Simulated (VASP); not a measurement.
# HC20 in VASP: further runs

HC20 is run at these levels: LDA; tasks: single point.

Everything below comes from runs of VASP 6.6.1. Logs are shortened: lines on timing, memory, paths and dates and some standing lists are left out, and cuts for length are marked.

### Step 1. The cell of the first run

The cell holds a slab with vacuum, 42 atoms: a = 7.202 Å, b = 8.468 Å, c = 22.792 Å, α = 90.00°, β = 90.00°, γ = 113.08°.

### Step 2. Single point, LDA

INCAR

```
SYSTEM = HC20
ALGO = Normal
DIPOL = 0.5 0.5 0.289
EDIFF = 1E-6
ENCUT = 520
IDIPOL = 3
ISIF = 2
ISMEAR = 0
LASPH = .True.
LCHARG = .False.
LDIPOL = .True.
LREAL = Auto
LUSENCCL = .False.
LWAVE = .False.
NBANDS = 108
NELM = 80
PREC = Accurate
SIGMA = 0.05
```

KPOINTS

```
k-points
0
Gamma
  4 4 1
  0 0 0
```

POSCAR

```
HC20
1.0
    7.2015518731      0.0000000000      0.0000000000
   -3.3194130427      7.7907812636      0.0000000000
    0.0000000000      0.0000000000     22.7916832250
C H
40 2
Direct
    0.2501129010      0.1667043003      0.1755026147
    0.2501129010      0.6667043003      0.1755026147
    0.7501129009      0.1667043003      0.1755026147
    0.7501129009      0.6667043003      0.1755026147
    0.2498870990      0.3332956997      0.1755026147
    0.2498870990      0.8332956997      0.1755026147
    0.7498870990      0.3332956997      0.1755026147
    0.7498870990      0.8332956997      0.1755026147
    0.2501129010      0.4167043003      0.2291325538
    0.2501129010      0.9167043003      0.2291325538
    0.7501129009      0.4167043003      0.2291325538
    0.7501129009      0.9167043003      0.2291325538
    0.2498870990      0.0832956997      0.2291325538
    0.2498870991      0.5832956997      0.2291325538
    0.7498870990      0.0832956997      0.2291325538
    0.7498870990      0.5832956997      0.2291325538
    0.2500458055      0.1676520614      0.2827258575
    0.2500458055      0.6676520614      0.2827258575
    0.7500458055      0.1676520614      0.2827258575
    0.7500458055      0.6676520614      0.2827258575
    0.2499541945      0.3323479386      0.2827258575
    0.2499541945      0.8323479386      0.2827258575
    0.7499541945      0.3323479386      0.2827258575
    0.7499541945      0.8323479386      0.2827258575
    0.2500622594      0.4183368654      0.3365410697
    0.2500622594      0.9183368654      0.3365410697
    0.7500622594      0.4183368654      0.3365410697
    0.7500622594      0.9183368654      0.3365410697
    0.2499377406      0.0816631346      0.3365410697
    0.2499377406      0.5816631346      0.3365410697
    0.7499377406      0.0816631346      0.3365410697
    0.7499377406      0.5816631346      0.3365410697
    0.2501903787      0.1771682769      0.3857408485
    0.2501903787      0.6771682769      0.3857408485
    0.7501903787      0.1771682769      0.3857408485
    0.7501903787      0.6771682769      0.3857408485
    0.2498096213      0.3228317231      0.3857408485
    0.2498096213      0.8228317231      0.3857408485
    0.7498096213      0.3228317231      0.3857408485
    0.7498096213      0.8228317231      0.3857408485
    0.9998096213      0.1908714487      0.4335653110
    0.9998096213      0.4547919974      0.4335653110
```

Potentials or basis: VASP PAW LDA potentials, release 64 (C, H).

The run is started by

```console
> cat potpaw_LDA.64/C/POTCAR potpaw_LDA.64/H/POTCAR > POTCAR
> mpirun -np 1 vasp_std > vasp.out
```

OUTCAR:

```text
SYSTEM = HC20
   EDIFF = 1E-6
   ENCUT = 520
   ISIF = 2
   ISMEAR = 0
   LASPH = .True.
   LREAL = Auto
   NELM = 80
   PREC = Accurate

 ion  position               nearest neighbor table
   1  0.250  0.167  0.176-   5 1.41  13 1.41
   2  0.250  0.667  0.176-   6 1.41  14 1.41
   3  0.750  0.167  0.176-   7 1.41  15 1.41
   4  0.750  0.667  0.176-   8 1.41  16 1.41
   5  0.250  0.333  0.176-   1 1.41   9 1.41
   6  0.250  0.833  0.176-   2 1.41  10 1.41
   7  0.750  0.333  0.176-   3 1.41  11 1.41
   8  0.750  0.833  0.176-   4 1.41  12 1.41
   9  0.250  0.417  0.229-  14 1.41   5 1.41  21 1.41
  10  0.250  0.917  0.229-  13 1.41   6 1.41  22 1.41
  11  0.750  0.417  0.229-  16 1.41   7 1.41  23 1.41
  12  0.750  0.917  0.229-  15 1.41   8 1.41  24 1.41
  13  0.250  0.083  0.229-  10 1.41   1 1.41  17 1.41
  14  0.250  0.583  0.229-   9 1.41   2 1.41  18 1.41
[... 16 lines left out ...]
  31  0.750  0.082  0.337-  35 1.38  28 1.38  19 1.43
  32  0.750  0.582  0.337-  36 1.38  27 1.38  20 1.43
  33  0.250  0.177  0.386-  37 1.23  29 1.38
  34  0.250  0.677  0.386-  38 1.23  30 1.38
  35  0.750  0.177  0.386-  39 1.23  31 1.38
  36  0.750  0.677  0.386-  40 1.23  32 1.38
  37  0.250  0.323  0.386-  33 1.23  25 1.38
  38  0.250  0.823  0.386-  34 1.23  26 1.38
  39  0.750  0.323  0.386-  35 1.23  27 1.38
  40  0.750  0.823  0.386-  36 1.23  28 1.38
  41  1.000  0.191  0.434-
  42  1.000  0.455  0.434-

  LATTYP: Found a simple monoclinic cell.
 ALAT       =     7.2015518731
 B/A-ratio  =     3.1648294182
 C/A-ratio  =     1.1759212235
 COS(beta)  =    -0.3919737412

  Lattice vectors:

 A1 = (   7.2015518731,   0.0000000000,   0.0000000000)
 A2 = (   0.0000000000,   0.0000000000, -22.7916832250)
 A3 = (  -3.3194130427,   7.7907812636,   0.0000000000)

Analysis of symmetry for initial positions (statically):
=====================================================================
 Subroutine PRICEL returns:
 Original cell was already a primitive cell.

 Routine SETGRP: Setting up the symmetry group for a
 simple monoclinic supercell.

 Subroutine GETGRP returns: Found  1 space group operations
 (whereof  1 operations were pure point group operations)
 out of a pool of  4 trial point group operations.

The static configuration has the point symmetry C_1 .

Analysis of symmetry for dynamics (positions and initial velocities):
=====================================================================
 Subroutine PRICEL returns:
 Original cell was already a primitive cell.

 Routine SETGRP: Setting up the symmetry group for a
 simple monoclinic supercell.

 Subroutine GETGRP returns: Found  1 space group operations
 (whereof  1 operations were pure point group operations)
 out of a pool of  4 trial point group operations.

The dynamic configuration has the point symmetry C_1 .

 Subroutine INISYM returns: Found  1 space group operations
 (whereof  1 operations are pure point group operations),
 and found     1 'primitive' translations

----------------------------------------------------------------------------------------

                                     Primitive cell

  volume of cell :    1278.7437

  direct lattice vectors                    reciprocal lattice vectors
     7.201551873  0.000000000  0.000000000     0.138858960  0.059163545 -0.000000000
    -3.319413043  7.790781264  0.000000000     0.000000000  0.128356832  0.000000000
     0.000000000  0.000000000 22.791683225     0.000000000 -0.000000000  0.043875654

  length of vectors
     7.201551873  8.468457690 22.791683225     0.150937523  0.128356832  0.043875654

  position of ions in fractional coordinates (direct lattice)
     0.250112901  0.166704300  0.175502615
     0.250112901  0.666704300  0.175502615
     0.750112901  0.166704300  0.175502615
     0.750112901  0.666704300  0.175502615
     0.249887099  0.333295700  0.175502615
     0.249887099  0.833295700  0.175502615
[... 34 lines left out ...]
     0.999809621  0.190871449  0.433565311
     0.999809621  0.454791997  0.433565311

  ion indices of the primitive-cell ions
   primitive index   ion index
                 1           1
                 2           2
                 3           3
                 4           4
                 5           5
                 6           6
[... 34 lines left out ...]
                41          41
                42          42

----------------------------------------------------------------------------------------

 KPOINTS: k-points

Automatic generation of k-mesh.
 Grid dimensions read from file:
 generate k-points for:    4    4    1

 Generating k-lattice:

  Cartesian coordinates                     Fractional coordinates (reciprocal lattice)
     0.034714740  0.014790886 -0.000000000     0.250000000 -0.000000000  0.000000000
     0.000000000  0.032089208  0.000000000     0.000000000  0.250000000  0.000000000
     0.000000000 -0.000000000  0.043875654     0.000000000  0.000000000  1.000000000

  Length of vectors
     0.037734381  0.032089208  0.043875654

  Shift w.r.t. Gamma in fractional coordinates (k-lattice)
     0.000000000  0.000000000  0.000000000

 Subroutine IBZKPT returns following result:
 ===========================================

 Found     10 irreducible k-points:

 Following reciprocal coordinates:
            Coordinates               Weight
  0.000000  0.000000  0.000000      1.000000
  0.250000  0.000000  0.000000      2.000000
  0.500000  0.000000  0.000000      1.000000
  0.000000  0.250000  0.000000      2.000000
  0.250000  0.250000  0.000000      2.000000
  0.500000  0.250000  0.000000      2.000000
 -0.250000  0.250000  0.000000      2.000000
  0.000000  0.500000  0.000000      1.000000
  0.250000  0.500000  0.000000      2.000000
  0.500000  0.500000  0.000000      1.000000
   k-points           NKPTS =     10   k-points in BZ     NKDIM =     10   number of bands    NBANDS=    108
   number of dos      NEDOS =    301   number of ions     NIONS =     42
   total plane-waves  NPLWV = 622080
   dimension x,y,z NGX =    54 NGY =   64 NGZ =  180
   dimension x,y,z NGXF=   108 NGYF=  128 NGZF=  360
   ions per type =              40   2
   NGX,Y,Z   is equivalent  to a cutoff of  12.47, 12.56, 13.13 a.u.
   NGXF,Y,Z  is equivalent  to a cutoff of  24.93, 25.13, 26.26 a.u.
 SYSTEM =  HC20
   PREC   = accura    normal or accurate (medium, high low for compatibility)
   ISTART =      0    job   : 0-new  1-cont  2-samecut
   ICHARG =      2    charge: 1-file 2-atom 10-const
   ISPIN  =      1    spin polarized calculation?
   LNONCOLLINEAR =      F non collinear calculations
   LSORBIT =      F    spin-orbit coupling
   LASPH  =      T    aspherical Exc in radial PAW
   ENCUT  =  520.0 eV  38.22 Ry    6.18 a.u.  13.39 15.75 42.38*2*pi/ulx,y,z
   NELM   =     80;   NELMIN=  2; NELMDL= -5     # of ELM steps
   EDIFF  = 0.1E-05   stopping-criterion for ELM
   LREAL  =      T    real-space projection
   EDIFFG = 0.1E-04   stopping-criterion for IOM
   NSW    =      0    number of steps for IOM
[... 5 lines left out ...]
   TEBEG  =    0.0;   TEEND  =   0.0 temperature during run
   PSTRESS=    0.0 pullay stress
   NELECT =     162.0000    total number of electrons
   NUPDOWN=      -1.0000    fix difference up-down
   EMIN   =  10.00;   EMAX   =-10.00  energy-range for DOS
   EFERMI =   0.00;   METHOD = LEGACY
   ISMEAR =     0;   SIGMA  =   0.05  broadening in eV -4-tet -1-fermi 0-gaus
   EFERMI_NEDOS =   21; number of points for ismear=-14 and -15
   IALGO  =     38    algorithm
   IMIX   =      4    mixing-type and parameters
     AMIX     =   0.40;   BMIX     =  1.00
     AMIX_MAG =   1.60;   BMIX_MAG =  1.00
  volume/ion in A,a.u.               =      30.45       205.46
  Fermi-wavevector in a.u.,A,eV,Ry     =   0.822215  1.553761  9.198046  0.676037
  Thomas-Fermi vector in A             =   1.933511
   LORBIT       =      0    0 simple, 1 ext, 2 COOP (PROOUT), +10 PAW based schemes
   GGA     = CA    functional components
   LHFCALC =     F    Hartree Fock is set to
   AEXX    =    0.0000 exact exchange contribution
   IVDW    =     0    specifies the selected vdW correction
   LEPSILON=     F    determine dielectric tensor
   LRPA    =     F    only Hartree local field effects (RPA)
 non-spin polarized calculation
 Gauss-broadening in eV      SIGMA  =   0.05
  energy-cutoff  :      520.00
  volume of cell :     1278.74
 maximum number of plane-waves:     34461
 NGX is ok and might be reduce to    54

 dipolmoment           0.000000      0.000000      0.814709 electrons x Angstroem

 number of electron     162.0000011 magnetization

 dipolmoment           0.000000      0.000000     -0.230979 electrons x Angstroem

 Free energy of the ion-electron system (eV)
  ---------------------------------------------------
  ext. energy  EPLUGINS =         0.00000000
  ---------------------------------------------------
  free energy    TOTEN  =      -366.50391641 eV

  energy without entropy =     -366.49107009  energy(sigma->0) =     -366.49749325

 E-fermi :  -3.3914     XC(G=0):  -3.7925

 val. band max:       -3.4071647499   @ k =   0.5000   0.0000   0.0000
 cond. band min:      -3.3867789471   @ k =   0.0000   0.0000   0.0000
 fundamental gap:      0.0203858028
 Fermi energy:        -3.3914225456

 k-point     1 :       0.0000    0.0000    0.0000
  band No.  band energies     occupation
      1     -22.1318      2.00000
      2     -21.7902      2.00000
      3     -20.7797      2.00000
      4     -20.5950      2.00000
      5     -20.4437      2.00000
      6     -20.2808      2.00000
[... 85 lines left out ...]
     92      -1.3833      0.00000
     93      -1.1615      0.00000

 k-point     2 :       0.2500    0.0000    0.0000
  band No.  band energies     occupation
      1     -22.0890      2.00000
      2     -21.8390      2.00000
      3     -20.7810      2.00000
      4     -20.6397      2.00000
      5     -20.3970      2.00000
      6     -20.2767      2.00000
[... 853 lines left out ...]
     92      -0.6168      0.00000
     93      -0.4502      0.00000
 [bands above 93 left out]

------------------------ aborting loop because EDIFF is reached ----------------------------------------

 vacuum level on the upper side and lower side of the slab       (xc-potential included)        -0.484         0.244

  FORCE on cell =-STRESS in cart. coord.  units (eV):
  Direction    XX          YY          ZZ          XY          YZ          ZX
  --------------------------------------------------------------------------------------
  -------------------------------------------------------------------------------------
  Total       -8.1318909     -1.8320793     -8.9535085     -2.6464025     -0.4017728     -1.4842323
  in kB      -10.1886964     -2.2954686    -11.2181264     -3.3157591     -0.5033935     -1.8596403
  external PRESSURE =      -7.9007638 kB  Pullay stress =       0.0000000 kB

 VOLUME and BASIS-vectors are now :
 -----------------------------------------------------------------------------
  energy-cutoff  :      520.00
  volume of cell :     1278.74
      direct lattice vectors                 reciprocal lattice vectors
     7.201551873  0.000000000  0.000000000     0.138858960  0.059163545 -0.000000000
    -3.319413043  7.790781264  0.000000000     0.000000000  0.128356832  0.000000000
     0.000000000  0.000000000 22.791683225     0.000000000 -0.000000000  0.043875654

 POSITION                                       TOTAL-FORCE (eV/Angst)
 -----------------------------------------------------------------------------------
      1.24784      1.29876      4.00000        -2.747909      6.561525      1.060335
     -0.41187      5.19415      4.00000        -2.738965      6.477071      1.048599
      4.84862      1.29876      4.00000        -2.747528      6.475740      1.143974
      3.18891      5.19415      4.00000        -2.765493      6.623953      1.173448
      0.69323      2.59663      4.00000         2.776512     -6.534492      1.091747
     -0.96648      6.49202      4.00000         2.719235     -6.529628      1.104596
[... 34 lines left out ...]
      6.56660      1.48704      9.88168        -0.984678     -0.441648     -1.436051
      5.69054      3.54318      9.88168        -1.002687      0.016760     -1.118534
 -----------------------------------------------------------------------------------
    total drift:                                0.000066     -0.000099     -0.043319

  FREE ENERGIE OF THE ION-ELECTRON SYSTEM (eV)
  ---------------------------------------------------
  free  energy   TOTEN  =      -366.5039164102 eV

  energy  without entropy=     -366.4910700878  energy(sigma->0) =     -366.49749325

 vacuum level on the upper side and lower side of the slab         2.388         3.131
```

Wall time 4.2 min (1 × NVIDIA H100 80GB with 1 thread of AMD EPYC 7R13 (Zen 3), shared host); peak memory 2.2 GiB.

What came out:

* Free energy: -366.5039 eV
* Largest force: 7.273 eV/Å
* Band gap on the k mesh: 0.02 eV (least direct gap 0.05 eV)

Forces in eV/Å, atoms in the order of the input:
```
C   -2.748  6.562  1.060
C   -2.739  6.477  1.049
C   -2.748  6.476  1.144
C   -2.765  6.624  1.173
C    2.777 -6.534  1.092
C    2.719 -6.530  1.105
C    2.759 -6.432  1.094
C    2.749 -6.627  1.178
C   -0.202  0.483 -1.159
C   -0.163  0.457 -1.124
C   -0.204  0.370 -1.188
C   -0.156  0.414 -1.184
C    0.191 -0.449 -1.118
C    0.217 -0.444 -1.109
C    0.150 -0.376 -1.176
C    0.162 -0.430 -1.199
C   -0.069  0.005 -0.070
C    0.086 -0.109 -0.024
C    0.092 -0.294 -0.138
C    0.018  0.002 -0.050
C    0.020  0.061  0.024
C   -0.065  0.055 -0.100
C   -0.140  0.211 -0.070
C    0.027  0.031 -0.068
C   -0.029  0.463 -0.370
C    0.135  0.080 -0.035
C   -0.200 -0.270 -0.710
C   -0.057  0.187  0.038
C    0.068 -0.405 -0.155
C    0.128 -0.068 -0.314
C   -0.646  0.110 -0.720
C    0.057 -0.218  0.025
C    0.425 -1.267  0.340
C   -0.232 -1.394  0.591
C    3.741 -3.785  1.636
C    0.085 -0.148  0.194
C   -1.386  1.131  0.802
C   -0.374  0.929  0.324
C    0.315  4.872  1.580
C   -0.011  0.206  0.186
H   -0.985 -0.442 -1.436
H   -1.003  0.017 -1.119
```

[end of part 1 of 2]
